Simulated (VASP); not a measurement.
# Al2GaAs3 (P3m1) in VASP: relaxation of cell and atoms with PBE

Aim: the relaxation of cell and atoms of Al2GaAs3 with PBE.

All numbers are computed with VASP 6.6.1; they aren't measurements. Logs are shortened: lines on timing, memory, paths and dates and some standing lists are left out, and cuts for length are marked.

### 1 The cell of the first run

It takes space group P3m1 (No. 156, trigonal). Conventional cell: a = 4.054 Å, b = 4.054 Å, c = 9.935 Å, α = 90.00°, β = 90.00°, γ = 120.00°. Within 3.3 Å of Al (site symmetry 3m) lie 4 As at 2.48 Å. Al (site symmetry 3m) has 4 As at 2.48 Å within 3.3 Å. Ga (site symmetry 3m) has 4 As at 2.49 Å within 3.3 Å. As (site symmetry 3m) has 1 Al at 2.48 Å and 3 Ga at 2.49 Å within 3.3 Å. As (site symmetry 3m) has 3 Al at 2.48 Å and 1 Ga at 2.49 Å within 3.3 Å. Within 3.3 Å of As (site symmetry 3m) lie 4 Al at 2.48 Å.

### 2 Relaxation of cell and atoms, PBE

INCAR

```
SYSTEM = Al2GaAs3
ALGO = Normal
EDIFF = 1E-7
EDIFFG = -0.001
ENCUT = 500
GGA = PE
GGA_COMPAT = .False.
IBRION = 2
ISIF = 3
ISMEAR = 0
LASPH = .True.
LCHARG = .False.
LREAL = .False.
LWAVE = .False.
NELM = 120
NELMIN = 4
NSW = 80
PREC = Accurate
SIGMA = 0.01
```

KPOINTS

```
k-points
0
Gamma
  12 12 4
  0 0 0
```

POSCAR

```
Al2GaAs3
1.0
    4.0539518820     -0.0000000289      0.0000000000
   -2.0269759160      3.5108253300      0.0000000000
    0.0000000000      0.0000000000      9.9348302000
Al Ga As
2 1 3
Direct
    0.0000000000      0.0000000000      0.0003610000
    0.6666666667      0.3333333333      0.3333870000
    0.3333333333      0.6666666667      0.6662490000
    0.0000000000      0.0000000000      0.7508200000
    0.3333333333      0.6666666667      0.4158240000
    0.6666666667      0.3333333333      0.0833590000
```

Potentials or basis: VASP PAW PBE potentials, release 64 (Al, Ga_d, As).

Run with:

```
cat potpaw_PBE.64/Al/POTCAR potpaw_PBE.64/Ga_d/POTCAR potpaw_PBE.64/As/POTCAR > POTCAR
mpirun -np 1 vasp_std > vasp.out
```

OUTCAR:

```text
SYSTEM = Al2GaAs3
   EDIFF = 1E-7
   EDIFFG = -0.001
   ENCUT = 500
   GGA = PE
   IBRION = 2
   ISIF = 3
   ISMEAR = 0
   LASPH = .True.
   LREAL = .False.
   NELM = 120
   NELMIN = 4
   NSW = 80
   PREC = Accurate

 ion  position               nearest neighbor table
   1  0.000  0.000  0.000-   4 2.48   6 2.48   6 2.48   6 2.48
   2  0.667  0.333  0.333-   5 2.48   5 2.48   5 2.48   6 2.48
   3  0.333  0.667  0.666-   4 2.49   4 2.49   4 2.49   5 2.49
   4  0.000  0.000  0.751-   1 2.48   3 2.49   3 2.49   3 2.49
   5  0.333  0.667  0.416-   2 2.48   2 2.48   2 2.48   3 2.49
   6  0.667  0.333  0.083-   1 2.48   1 2.48   1 2.48   2 2.48

  LATTYP: Found a hexagonal cell.
 ALAT       =     4.0539518820
 C/A-ratio  =     2.4506532118

  Lattice vectors:

 A1 = (   4.0539518820,  -0.0000000289,   0.0000000000)
 A2 = (  -2.0269759160,   3.5108253300,   0.0000000000)
 A3 = (   0.0000000000,   0.0000000000,   9.9348302000)

Analysis of symmetry for initial positions (statically):
=====================================================================
 Subroutine PRICEL returns:
 Original cell was already a primitive cell.

 Routine SETGRP: Setting up the symmetry group for a
 hexagonal supercell.

 Subroutine GETGRP returns: Found  6 space group operations
 (whereof  6 operations were pure point group operations)
 out of a pool of 24 trial point group operations.

The static configuration has the point symmetry C_3v.

Analysis of symmetry for dynamics (positions and initial velocities):
=====================================================================
 Subroutine PRICEL returns:
 Original cell was already a primitive cell.

 Routine SETGRP: Setting up the symmetry group for a
 hexagonal supercell.

 Subroutine GETGRP returns: Found  6 space group operations
 (whereof  6 operations were pure point group operations)
 out of a pool of 24 trial point group operations.

The dynamic configuration has the point symmetry C_3v.

 Subroutine INISYM returns: Found  6 space group operations
 (whereof  6 operations are pure point group operations),
 and found     1 'primitive' translations

----------------------------------------------------------------------------------------

                                     Primitive cell

  volume of cell :     141.3996

  direct lattice vectors                    reciprocal lattice vectors
     4.053951882 -0.000000029  0.000000000     0.246672884  0.142416654  0.000000000
    -2.026975916  3.510825330  0.000000000     0.000000002  0.284833311  0.000000000
     0.000000000  0.000000000  9.934830200     0.000000000  0.000000000  0.100655973

  length of vectors
     4.053951882  4.053951882  9.934830200     0.284833311  0.284833311  0.100655973

  position of ions in fractional coordinates (direct lattice)
     0.000000000  0.000000000  0.000361000
     0.666666667  0.333333333  0.333387000
     0.333333333  0.666666667  0.666249000
     0.000000000  0.000000000  0.750820000
     0.333333333  0.666666667  0.415824000
     0.666666667  0.333333333  0.083359000

  ion indices of the primitive-cell ions
   primitive index   ion index
                 1           1
                 2           2
                 3           3
                 4           4
                 5           5
                 6           6

----------------------------------------------------------------------------------------

 KPOINTS: k-points

Automatic generation of k-mesh.
 Grid dimensions read from file:
 generate k-points for:   12   12    4

 Generating k-lattice:

  Cartesian coordinates                     Fractional coordinates (reciprocal lattice)
     0.020556074  0.011868054  0.000000000     0.083333333 -0.000000000  0.000000000
     0.000000000  0.023736109  0.000000000     0.000000000  0.083333333  0.000000000
     0.000000000  0.000000000  0.025163993     0.000000000  0.000000000  0.250000000

  Length of vectors
     0.023736109  0.023736109  0.025163993

  Shift w.r.t. Gamma in fractional coordinates (k-lattice)
     0.000000000  0.000000000  0.000000000

 Subroutine IBZKPT returns following result:
 ===========================================

 Found     69 irreducible k-points:

 Following reciprocal coordinates:
            Coordinates               Weight
  0.000000  0.000000  0.000000      1.000000
  0.083333  0.000000  0.000000      6.000000
  0.166667 -0.000000  0.000000      6.000000
  0.250000 -0.000000  0.000000      6.000000
  0.333333 -0.000000  0.000000      6.000000
  0.416667 -0.000000  0.000000      6.000000
[... 16 lines left out ...]
  0.166667 -0.000000  0.250000      6.000000
  0.000000  0.166667  0.250000      6.000000
 [... further k-points ...]
   k-points           NKPTS =     69   k-points in BZ     NKDIM =     69   number of bands    NBANDS=     21
   number of dos      NEDOS =    301   number of ions     NIONS =      6
   total plane-waves  NPLWV =  64800
   dimension x,y,z NGX =    30 NGY =   30 NGZ =   72
   dimension x,y,z NGXF=    60 NGYF=   60 NGZF=  144
   ions per type =               2   1   3
   NGX,Y,Z   is equivalent  to a cutoff of  12.30, 12.30, 12.05 a.u.
   NGXF,Y,Z  is equivalent  to a cutoff of  24.61, 24.61, 24.10 a.u.
 SYSTEM =  Al2GaAs3
   PREC   = accura    normal or accurate (medium, high low for compatibility)
   ISTART =      0    job   : 0-new  1-cont  2-samecut
   ICHARG =      2    charge: 1-file 2-atom 10-const
   ISPIN  =      1    spin polarized calculation?
   LNONCOLLINEAR =      F non collinear calculations
   LSORBIT =      F    spin-orbit coupling
   LASPH  =      T    aspherical Exc in radial PAW
   ENCUT  =  500.0 eV  36.75 Ry    6.06 a.u.   7.39  7.39 18.11*2*pi/ulx,y,z
   NELM   =    120;   NELMIN=  4; NELMDL= -5     # of ELM steps
   EDIFF  = 0.1E-06   stopping-criterion for ELM
   LREAL  =      F    real-space projection
   EDIFFG = -.1E-02   stopping-criterion for IOM
   NSW    =     80    number of steps for IOM
   IBRION =      2    ionic relax: 0-MD 1-quasi-New 2-CG
   NFREE  =      1    steps in history (QN), initial steepest desc. (CG)
   ISIF   =      3    stress and relaxation
   ISYM   =      2    0-nonsym 1-usesym 2-fastsym
   POTIM  = 0.5000    time-step for ionic-motion
   TEBEG  =    0.0;   TEEND  =   0.0 temperature during run
   PSTRESS=    0.0 pullay stress
   NELECT =      34.0000    total number of electrons
   NUPDOWN=      -1.0000    fix difference up-down
   EMIN   =  10.00;   EMAX   =-10.00  energy-range for DOS
   EFERMI =   0.00;   METHOD = LEGACY
   ISMEAR =     0;   SIGMA  =   0.01  broadening in eV -4-tet -1-fermi 0-gaus
   EFERMI_NEDOS =   21; number of points for ismear=-14 and -15
   IALGO  =     38    algorithm
   IMIX   =      4    mixing-type and parameters
     AMIX     =   0.40;   BMIX     =  1.00
     AMIX_MAG =   1.60;   BMIX_MAG =  1.00
  volume/ion in A,a.u.               =      23.57       159.04
  Fermi-wavevector in a.u.,A,eV,Ry     =   1.018009  1.923759 14.100300  1.036343
  Thomas-Fermi vector in A             =   2.151443
   LORBIT       =      0    0 simple, 1 ext, 2 COOP (PROOUT), +10 PAW based schemes
   GGA     = PE    functional components
   LHFCALC =     F    Hartree Fock is set to
   AEXX    =    0.0000 exact exchange contribution
   IVDW    =     0    specifies the selected vdW correction
   LEPSILON=     F    determine dielectric tensor
   LRPA    =     F    only Hartree local field effects (RPA)
 conjugate gradient relaxation of ions
 non-spin polarized calculation
 Gauss-broadening in eV      SIGMA  =   0.01
  energy-cutoff  :      500.00
  volume of cell :      141.40
 maximum number of plane-waves:      3624
 NGX is ok and might be reduce to    30

--------------------------------------- Ionic step        1  -------------------------------------------

 number of electron      33.9999990 magnetization

 Free energy of the ion-electron system (eV)
  ---------------------------------------------------
  ext. energy  EPLUGINS =         0.00000000
  ---------------------------------------------------
  free energy    TOTEN  =       -27.04299304 eV

  energy without entropy =      -27.04299304  energy(sigma->0) =      -27.04299304

------------------------ aborting loop because EDIFF is reached ----------------------------------------

  FORCE on cell =-STRESS in cart. coord.  units (eV):
  Direction    XX          YY          ZZ          XY          YZ          ZX
  --------------------------------------------------------------------------------------
  -------------------------------------------------------------------------------------
  Total        0.1580577      0.1580577      0.1193233     -0.0000000      0.0000000      0.0000000
  in kB        1.7909269      1.7909269      1.3520337     -0.0000000      0.0000000      0.0000000
  external PRESSURE =       1.6446291 kB  Pullay stress =       0.0000000 kB

 VOLUME and BASIS-vectors are now :
 -----------------------------------------------------------------------------
  energy-cutoff  :      500.00
  volume of cell :      141.40
      direct lattice vectors                 reciprocal lattice vectors
     4.053951882 -0.000000029  0.000000000     0.246672884  0.142416654  0.000000000
    -2.026975916  3.510825330  0.000000000     0.000000002  0.284833311  0.000000000
     0.000000000  0.000000000  9.934830200     0.000000000  0.000000000  0.100655973
[... 241 lines left out ...]
 POSITION                                       TOTAL-FORCE (eV/Angst)
 -----------------------------------------------------------------------------------
     -2.02913      3.51456      0.00433         0.000000      0.000000      0.001241
      2.02913      1.17152      3.31394        -0.000000     -0.000000     -0.000648
      0.00000      2.34304      6.62196        -0.000000     -0.000000     -0.000877
      0.00000      0.00000      7.46102         0.000000      0.000000      0.000400
      0.00000      2.34304      4.13134         0.000000      0.000000      0.000295
      2.02913      1.17152      0.82769        -0.000000     -0.000000     -0.000411
 -----------------------------------------------------------------------------------
    total drift:                               -0.000000      0.000001     -0.000410

  FREE ENERGIE OF THE ION-ELECTRON SYSTEM (eV)
  ---------------------------------------------------
  free  energy   TOTEN  =       -27.0431936332 eV

  energy  without entropy=      -27.0431936332  energy(sigma->0) =      -27.04319363

--------------------------------------- Ionic step        8  -------------------------------------------

 number of electron      33.9999991 magnetization

 Free energy of the ion-electron system (eV)
  ---------------------------------------------------
  ext. energy  EPLUGINS =         0.00000000
  ---------------------------------------------------
  free energy    TOTEN  =       -27.04319356 eV

  energy without entropy =      -27.04319356  energy(sigma->0) =      -27.04319356

 E-fermi :   3.6225     XC(G=0):  -9.0514

 val. band max:        3.5618423689   @ k =   0.0000   0.0000   0.0000
 cond. band min:       4.4948055398   @ k =   0.0000   0.0000   0.0000
 fundamental gap:      0.9329631708
 Fermi energy:         3.6225035297

 k-point     1 :       0.0000    0.0000    0.0000
  band No.  band energies     occupation
      1     -10.9563      2.00000
      2     -10.9157      2.00000
      3     -10.9157      2.00000
      4     -10.8576      2.00000
      5     -10.8576      2.00000
      6      -8.3770      2.00000
[... 13 lines left out ...]
     20       5.5893      0.00000
     21       7.5836      0.00000
[... 529 lines left out ...]
 k-point    24 :       0.0000    0.1667    0.2500
  band No.  band energies     occupation
      1     -10.9590      2.00000
      2     -10.9197      2.00000
      3     -10.9099      2.00000
      4     -10.8606      2.00000
      5     -10.8570      2.00000
      6      -8.0700      2.00000
[... 13 lines left out ...]
     20       6.8181      0.00000
     21       6.9210      0.00000

 [... further k-points ...]

------------------------ aborting loop because EDIFF is reached ----------------------------------------

  FORCE on cell =-STRESS in cart. coord.  units (eV):
  Direction    XX          YY          ZZ          XY          YZ          ZX
  --------------------------------------------------------------------------------------
  -------------------------------------------------------------------------------------
  Total       -0.0037563     -0.0037563     -0.0025045      0.0000000      0.0000000      0.0000000
  in kB       -0.0424548     -0.0424548     -0.0283062      0.0000000      0.0000000      0.0000000
  external PRESSURE =      -0.0377386 kB  Pullay stress =       0.0000000 kB

 VOLUME and BASIS-vectors are now :
 -----------------------------------------------------------------------------
  energy-cutoff  :      500.00
  volume of cell :      141.76
      direct lattice vectors                 reciprocal lattice vectors
     4.058435232 -0.000000029  0.000000000     0.246400385  0.142259326 -0.000000000
    -2.029217591  3.514708025 -0.000000000     0.000000002  0.284518656 -0.000000000
     0.000000000  0.000000000  9.937999580    -0.000000000 -0.000000000  0.100623872

 POSITION                                       TOTAL-FORCE (eV/Angst)
 -----------------------------------------------------------------------------------
      4.05844     -0.00000      0.00442         0.000000      0.000000      0.000300
      2.02922      1.17157      3.31395        -0.000000     -0.000000     -0.000505
      0.00000      2.34314      6.62200         0.000000      0.000000      0.000339
      0.00000      0.00000      7.46110         0.000000      0.000000      0.000304
      0.00000      2.34314      4.13137        -0.000000     -0.000000     -0.000324
      2.02922      1.17157      0.82766        -0.000000     -0.000000     -0.000115
 -----------------------------------------------------------------------------------
    total drift:                               -0.000000      0.000001      0.000274

  FREE ENERGIE OF THE ION-ELECTRON SYSTEM (eV)
  ---------------------------------------------------
  free  energy   TOTEN  =       -27.0431935559 eV

  energy  without entropy=      -27.0431935559  energy(sigma->0) =      -27.04319356

 reached required accuracy - stopping structural energy minimisation
```

Wall time 22 min (1 thread of Intel Xeon 8259CL, shared host); peak memory 0.4 GiB.

What came out:

```yaml
Free_energy: -27.0432 eV
Relaxed_volume: 23.63 Å³/atom
Relaxed_cell: a = 4.058 Å, b = 4.058 Å, c = 9.938 Å, α = 90.00°, β = 90.00°, γ = 120.00°
Space_group_after_relaxing_to_0.1_Å: P3m1 (No. 156)
Energy_gained_by_relaxing: 0.0 meV/atom
Ionic_steps: 8
Pressure_after_relaxing: 0.0 GPa
Band_gap_on_the_k_mesh: 0.93 eV
```

Step by step:
```
step  energy change (eV)  largest force (eV/Å)  pressure (GPa)  volume (Å³)
   1              0.0000                0.0096            0.16       141.40
   2             -0.0002                0.0057           -0.06       141.90
   3             -0.0002                0.0069           -0.01       141.76
   4             -0.0002                0.0037            0.00       141.75
   5             -0.0002                0.0015            0.01       141.75
   6             -0.0002                0.0013            0.00       141.74
   7             -0.0002                0.0012            0.00       141.74
   8             -0.0002                0.0005            0.00       141.76
```

Final structure:
```
Al Ga As
1.0
     4.05844    0.00000    0.00000
    -2.02922    3.51471    0.00000
     0.00000    0.00000    9.93800
Al Ga As
2 1 3
Direct
  0.00000 0.00000 0.00044
  0.66667 0.33333 0.33346
  0.33333 0.66667 0.66633
  0.00000 0.00000 0.75076
  0.33333 0.66667 0.41571
  0.66667 0.33333 0.08328
```

A k mesh can miss the band edges.
